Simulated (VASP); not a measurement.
# AcS (P6_3/mmc) in VASP: a series of runs

AcS is run at these levels: PBEsol; tasks: single point.

Everything below comes from runs of VASP 6.6.1. Logs are shortened: lines on timing, memory, paths and dates and some standing lists are left out, and cuts for length are marked.

## 1. The cell of the first run

It takes space group P6_3/mmc (No. 194, hexagonal). The conventional cell has a = 4.614 Å, b = 4.614 Å, c = 6.431 Å, α = 90.00°, β = 90.00°, γ = 120.00°. Ac (site symmetry -3m) has 6 S at 3.11 Å and 2 Ac at 3.22 Å within 4.1 Å. S (site symmetry -6m2) has 6 Ac at 3.11 Å and 6 S at 4.18 Å within 4.2 Å.

## 2. Single point, PBEsol

The input, INCAR:

```
PREC = Accurate ; ENCUT = 520
EDIFF = 1E-6 ; ISMEAR = 0
SIGMA = 0.05 ; LREAL = F
LASPH = T ; NELM = 100
ALGO = Normal ; ISIF = 2
LWAVE = F ; LCHARG = T
GGA = PS ; LELF = T
LVHAR = T ; NBANDS = 25
```

The input, KPOINTS:

```
Automatic mesh
0
Gamma
  6 6 4
```

The input, POSCAR:

```
AcS
1.0
    4.6143023464      0.0000000000      0.0000000000
   -2.3071511732      3.9961030527      0.0000000000
    0.0000000000      0.0000000000      6.4312078019
Ac S
2 2
Direct
    0.0000000000      0.0000000000      0.0000000000
    0.0000000000      0.0000000000      0.5000000000
    0.3333333333      0.6666666667      0.2500000000
    0.6666666667      0.3333333333      0.7500000000
```

Potentials or basis: VASP PAW PBE potentials, release 64 (Ac, S).

Command:

```bash
> cat potpaw_PBE.64/Ac/POTCAR potpaw_PBE.64/S/POTCAR > POTCAR
> mpirun -np 1 vasp_std > vasp.out
```

OUTCAR:

```text
PREC = Accurate
   ENCUT = 520
   EDIFF = 1E-6
   ISMEAR = 0
   LREAL = F
   LASPH = T
   NELM = 100
   ISIF = 2
   GGA = PS

 ion  position               nearest neighbor table
   1  0.000  0.000  0.000-   3 3.11   4 3.11   3 3.11   4 3.11   4 3.11   3 3.11   2 3.22   2 3.22

   2  0.000  0.000  0.500-   3 3.11   4 3.11   3 3.11   4 3.11   4 3.11   3 3.11   1 3.22   1 3.22

   3  0.333  0.667  0.250-   1 3.11   2 3.11   1 3.11   2 3.11   1 3.11   2 3.11
   4  0.667  0.333  0.750-   1 3.11   2 3.11   1 3.11   2 3.11   1 3.11   2 3.11

  LATTYP: Found a hexagonal cell.
 ALAT       =     4.6143023464
 C/A-ratio  =     1.3937551810

  Lattice vectors:

 A1 = (   4.6143023464,   0.0000000000,   0.0000000000)
 A2 = (  -2.3071511732,   3.9961030527,   0.0000000000)
 A3 = (   0.0000000000,   0.0000000000,   6.4312078019)

Analysis of symmetry for initial positions (statically):
=====================================================================
 Subroutine PRICEL returns:
 Original cell was already a primitive cell.

 Routine SETGRP: Setting up the symmetry group for a
 hexagonal supercell.

 Subroutine GETGRP returns: Found 24 space group operations
 (whereof 12 operations were pure point group operations)
 out of a pool of 24 trial point group operations.

The static configuration has the point symmetry D_3d.
 The point group associated with its full space group is D_6h.

Analysis of symmetry for dynamics (positions and initial velocities):
=====================================================================
 Subroutine PRICEL returns:
 Original cell was already a primitive cell.

 Routine SETGRP: Setting up the symmetry group for a
 hexagonal supercell.

 Subroutine GETGRP returns: Found 24 space group operations
 (whereof 12 operations were pure point group operations)
 out of a pool of 24 trial point group operations.

The dynamic configuration has the point symmetry D_3d.
 The point group associated with its full space group is D_6h.

 Subroutine INISYM returns: Found 24 space group operations
 (whereof 12 operations are pure point group operations),
 and found     1 'primitive' translations

----------------------------------------------------------------------------------------

                                     Primitive cell

  volume of cell :     118.5865

  direct lattice vectors                    reciprocal lattice vectors
     4.614302346  0.000000000  0.000000000     0.216717485  0.125121898  0.000000000
    -2.307151173  3.996103053  0.000000000     0.000000000  0.250243797  0.000000000
     0.000000000  0.000000000  6.431207802     0.000000000  0.000000000  0.155491788

  length of vectors
     4.614302346  4.614302346  6.431207802     0.250243797  0.250243797  0.155491788

  position of ions in fractional coordinates (direct lattice)
     0.000000000  0.000000000  0.000000000
     0.000000000  0.000000000  0.500000000
     0.333333333  0.666666667  0.250000000
     0.666666667  0.333333333  0.750000000

  ion indices of the primitive-cell ions
   primitive index   ion index
                 1           1
                 2           2
                 3           3
                 4           4

----------------------------------------------------------------------------------------

 KPOINTS: Automatic mesh

Automatic generation of k-mesh.
 Grid dimensions read from file:
 generate k-points for:    6    6    4

 Generating k-lattice:

  Cartesian coordinates                     Fractional coordinates (reciprocal lattice)
     0.036119581  0.020853650  0.000000000     0.166666667  0.000000000  0.000000000
     0.000000000  0.041707299  0.000000000     0.000000000  0.166666667  0.000000000
     0.000000000  0.000000000  0.038872947     0.000000000  0.000000000  0.250000000

  Length of vectors
     0.041707299  0.041707299  0.038872947

  Shift w.r.t. Gamma in fractional coordinates (k-lattice)
     0.000000000  0.000000000  0.000000000

 Subroutine IBZKPT returns following result:
 ===========================================

 Found     21 irreducible k-points:

 Following reciprocal coordinates:
            Coordinates               Weight
  0.000000  0.000000  0.000000      1.000000
  0.166667  0.000000  0.000000      6.000000
  0.333333 -0.000000  0.000000      6.000000
  0.500000  0.000000  0.000000      3.000000
  0.166667  0.166667  0.000000      6.000000
  0.333333  0.166667  0.000000     12.000000
[... 13 lines left out ...]
  0.333333  0.166667  0.500000     12.000000
  0.333333  0.333333  0.500000      2.000000
   k-points           NKPTS =     21   k-points in BZ     NKDIM =     21   number of bands    NBANDS=     25
   number of dos      NEDOS =    301   number of ions     NIONS =      4
   total plane-waves  NPLWV =  62208
   dimension x,y,z NGX =    36 NGY =   36 NGZ =   48
   dimension x,y,z NGXF=    72 NGYF=   72 NGZF=   96
   ions per type =               2   2
   NGX,Y,Z   is equivalent  to a cutoff of  12.97, 12.97, 12.41 a.u.
   NGXF,Y,Z  is equivalent  to a cutoff of  25.94, 25.94, 24.82 a.u.
 SYSTEM =  unknown system
   PREC   = accura    normal or accurate (medium, high low for compatibility)
   ISTART =      0    job   : 0-new  1-cont  2-samecut
   ICHARG =      2    charge: 1-file 2-atom 10-const
   ISPIN  =      1    spin polarized calculation?
   LNONCOLLINEAR =      F non collinear calculations
   LSORBIT =      F    spin-orbit coupling
   LASPH  =      T    aspherical Exc in radial PAW
   ENCUT  =  520.0 eV  38.22 Ry    6.18 a.u.   8.58  8.58 11.96*2*pi/ulx,y,z
   NELM   =    100;   NELMIN=  2; NELMDL= -5     # of ELM steps
   EDIFF  = 0.1E-05   stopping-criterion for ELM
   LREAL  =      F    real-space projection
   EDIFFG = 0.1E-04   stopping-criterion for IOM
   NSW    =      0    number of steps for IOM
   IBRION =     -1    ionic relax: 0-MD 1-quasi-New 2-CG
   NFREE  =      0    steps in history (QN), initial steepest desc. (CG)
   ISIF   =      2    stress and relaxation
   ISYM   =      2    0-nonsym 1-usesym 2-fastsym
   POTIM  = 0.5000    time-step for ionic-motion
   TEBEG  =    0.0;   TEEND  =   0.0 temperature during run
   PSTRESS=    0.0 pullay stress
   NELECT =      34.0000    total number of electrons
   NUPDOWN=      -1.0000    fix difference up-down
   EMIN   =  10.00;   EMAX   =-10.00  energy-range for DOS
   EFERMI =   0.00;   METHOD = LEGACY
   ISMEAR =     0;   SIGMA  =   0.05  broadening in eV -4-tet -1-fermi 0-gaus
   EFERMI_NEDOS =   21; number of points for ismear=-14 and -15
   IALGO  =     38    algorithm
   IMIX   =      4    mixing-type and parameters
     AMIX     =   0.40;   BMIX     =  1.00
     AMIX_MAG =   1.60;   BMIX_MAG =  1.00
  volume/ion in A,a.u.               =      29.65       200.07
  Fermi-wavevector in a.u.,A,eV,Ry     =   1.079500  2.039960 15.855149  1.165321
  Thomas-Fermi vector in A             =   2.215467
   LORBIT       =      0    0 simple, 1 ext, 2 COOP (PROOUT), +10 PAW based schemes
   GGA     = PS    functional components
   LHFCALC =     F    Hartree Fock is set to
   AEXX    =    0.0000 exact exchange contribution
   IVDW    =     0    specifies the selected vdW correction
   LEPSILON=     F    determine dielectric tensor
   LRPA    =     F    only Hartree local field effects (RPA)
 non-spin polarized calculation
 Gauss-broadening in eV      SIGMA  =   0.05
  energy-cutoff  :      520.00
  volume of cell :      118.59
 maximum number of plane-waves:      3224
 NGX is ok and might be reduce to    36
   NGX = 17   NGY = 17   NGZ = 23

 number of electron      34.0000002 magnetization

 Free energy of the ion-electron system (eV)
  ---------------------------------------------------
  ext. energy  EPLUGINS =         0.00000000
  ---------------------------------------------------
  free energy    TOTEN  =       -24.11420185 eV

  energy without entropy =      -24.11221187  energy(sigma->0) =      -24.11320686

 E-fermi :   7.0541     XC(G=0):  -9.8148

 val. band max:        6.9932123768   @ k =   0.1667   0.0000   0.2500
 cond. band min:       7.0679059881   @ k =   0.3333  -0.0000   0.0000
 fundamental gap:      0.0746936113
 Fermi energy:         7.0540995590

 k-point     1 :       0.0000    0.0000    0.0000
  band No.  band energies     occupation
      1     -28.8969      2.00000
      2     -28.5409      2.00000
      3     -10.6477      2.00000
      4      -8.7298      2.00000
      5      -8.7298      2.00000
      6      -8.1633      2.00000
[... 17 lines left out ...]
     24      10.2243      0.00000
     25      10.2243      0.00000

 k-point     2 :       0.1667    0.0000    0.0000
  band No.  band energies     occupation
      1     -28.8939      2.00000
      2     -28.5386      2.00000
      3     -10.5894      2.00000
      4      -9.0268      2.00000
      5      -8.7580      2.00000
      6      -8.2515      2.00000
[... 17 lines left out ...]
     24      10.0103      0.00000
     25      10.2123      0.00000

 k-point     3 :       0.3333   -0.0000    0.0000
  band No.  band energies     occupation
      1     -28.8878      2.00000
      2     -28.5339      2.00000
      3     -10.4668      2.00000
      4      -9.4416      2.00000
      5      -8.8132      2.00000
      6      -8.4191      2.00000
[... 17 lines left out ...]
     24      10.3601      0.00000
     25      10.8670      0.00000

 k-point     4 :       0.5000    0.0000    0.0000
  band No.  band energies     occupation
      1     -28.8847      2.00000
      2     -28.5315      2.00000
      3     -10.4036      2.00000
      4      -9.6006      2.00000
      5      -8.8403      2.00000
      6      -8.4989      2.00000
[... 17 lines left out ...]
     24      10.2633      0.00000
     25      10.9003      0.00000
[... 393 lines left out ...]
 k-point    19 :       0.1667    0.1667    0.5000
  band No.  band energies     occupation
      1     -28.7171      2.00000
      2     -28.7171      2.00000
      3      -9.1498      2.00000
      4      -9.1498      2.00000
      5      -8.7692      2.00000
      6      -8.7692      2.00000
[... 17 lines left out ...]
     24       9.5122      0.00000
     25      10.7449      0.00000

 k-point    20 :       0.3333    0.1667    0.5000
  band No.  band energies     occupation
      1     -28.7130      2.00000
      2     -28.7130      2.00000
      3      -9.1492      2.00000
      4      -9.1492      2.00000
      5      -8.8655      2.00000
      6      -8.8655      2.00000
[... 17 lines left out ...]
     24       9.7929      0.00000
     25      10.5124      0.00000

 k-point    21 :       0.3333    0.3333    0.5000
  band No.  band energies     occupation
      1     -28.7117      2.00000
      2     -28.7117      2.00000
      3      -9.1039      2.00000
      4      -9.1039      2.00000
      5      -8.8768      2.00000
      6      -8.8768      2.00000
[... 17 lines left out ...]
     24      10.5289      0.00000
     25      10.6721      0.00000

------------------------ aborting loop because EDIFF is reached ----------------------------------------

  FORCE on cell =-STRESS in cart. coord.  units (eV):
  Direction    XX          YY          ZZ          XY          YZ          ZX
  --------------------------------------------------------------------------------------
  -------------------------------------------------------------------------------------
  Total       -5.3041531     -5.3041531     10.3524268      0.0000000      0.0000000      0.0000000
  in kB      -71.6624030    -71.6624030    139.8677150      0.0000000      0.0000000      0.0000000
  external PRESSURE =      -1.1523637 kB  Pullay stress =       0.0000000 kB

 VOLUME and BASIS-vectors are now :
 -----------------------------------------------------------------------------
  energy-cutoff  :      520.00
  volume of cell :      118.59
      direct lattice vectors                 reciprocal lattice vectors
     4.614302346  0.000000000  0.000000000     0.216717485  0.125121898  0.000000000
    -2.307151173  3.996103053  0.000000000     0.000000000  0.250243797  0.000000000
     0.000000000  0.000000000  6.431207802     0.000000000  0.000000000  0.155491788

 POSITION                                       TOTAL-FORCE (eV/Angst)
 -----------------------------------------------------------------------------------
      0.00000      0.00000      0.00000        -0.000000      0.000000      0.000000
      0.00000      0.00000      3.21560         0.000000      0.000000      0.000000
     -0.00000      2.66407      1.60780        -0.000000      0.000000      0.000000
      2.30715      1.33203      4.82341        -0.000000     -0.000000     -0.000000
 -----------------------------------------------------------------------------------
    total drift:                               -0.000000      0.000000     -0.000000

  FREE ENERGIE OF THE ION-ELECTRON SYSTEM (eV)
  ---------------------------------------------------
  free  energy   TOTEN  =       -24.1142018531 eV

  energy  without entropy=      -24.1122118670  energy(sigma->0) =      -24.11320686
```

It took 59 s on 1 thread of Intel Xeon Platinum 8488C (Sapphire Rapids), shared host; peak memory 0.27 GiB.

Results:

| Quantity | Value |
| --- | --- |
| Free energy | -24.1142 eV |
| Pressure | -0.1 GPa |
| Band gap on the k mesh | zero (bands 17 and 18 overlap by 1.51 eV) |

Stress tensor (GPa, compression positive):
```
-7.17  0.00  0.00
 0.00 -7.17  0.00
 0.00  0.00 13.99
```

Caveat: the stress differs along the axes, from -7 to 14 GPa; the PAW data sets were made with another functional, which shifts forces and pressure a little; spin-orbit coupling is left out, which moves the levels of the heavy elements.

## 3. Single point, PBEsol (26.76 Å³/atom)

This run uses another cell than the first one, of 26.76 Å³/atom.

The input, INCAR:

```
SYSTEM = AcS
ALGO = Normal
EDIFF = 1E-6
ENCUT = 520
GGA = PS
ISIF = 2
ISMEAR = 0
LASPH = .TRUE.
LCHARG = .TRUE.
LELF = .TRUE.
LREAL = .FALSE.
LVHAR = .TRUE.
LWAVE = .FALSE.
NBANDS = 25
NELM = 100
PREC = Accurate
SIGMA = 0.05
```

The input, KPOINTS:

```
k-points
0
G
  10 10 4
  0 0 0
```

The input, POSCAR:

```
AcS
1.0
    4.0247088843      0.0000000000      0.0000000000
   -2.0123544422      3.4855001367      0.0000000000
    0.0000000000      0.0000000000      7.6304040488
Ac S
2 2
Direct
    0.0000000000      0.0000000000      0.0000000000
    0.0000000000      0.0000000000      0.5000000000
    0.3333333333      0.6666666667      0.2500000000
    0.6666666667      0.3333333333      0.7500000000
```

Potentials or basis: VASP PAW PBE potentials, release 64 (Ac, S).

Command:

```bash
> cat potpaw_PBE.64/Ac/POTCAR potpaw_PBE.64/S/POTCAR > POTCAR
> mpirun -np 1 vasp_std > vasp.out
```

Run time: 2.3 min. Hardware: 1 thread of Intel Xeon Platinum 8488C (Sapphire Rapids), shared host; peak memory 0.29 GiB.

The run converged. Its results:

| Item | Value |
| --- | --- |
| Free energy | -25.2281 eV |
| Pressure | 3.1 GPa |
| Band gap on the k mesh | zero (bands 17 and 18 overlap by 1.12 eV) |

Levels at points of the mesh, in eV from the Fermi level:
```tsv
k point	band 13	band 14	band 15	band 16	band 17	band 18	band 19	band 20	band 21	band 22
(0.00, 0.00, 0.00)	-4.21	-3.46	-3.18	-3.18	-1.66	0.80	0.94	0.94	1.18	1.18
(0.50, 0.00, 0.00)	-4.50	-3.61	-3.20	-3.13	-1.49	-0.02	2.78	3.07	3.18	3.29
(0.00, 0.00, 0.50)	-3.76	-3.76	-3.76	-3.76	0.00	0.00	1.65	1.65	1.65	1.65
(0.50, 0.00, 0.50)	-4.29	-4.29	-3.88	-3.88	-0.32	-0.32	2.42	2.42	3.55	3.55
```

Caveat: the cell stands under pressure; the PAW data sets were made with another functional, which shifts forces and pressure a little; spin-orbit coupling is left out, which moves the levels of the heavy elements.

The gap in the log of VASP goes by the Fermi energy; the results here count the filled bands.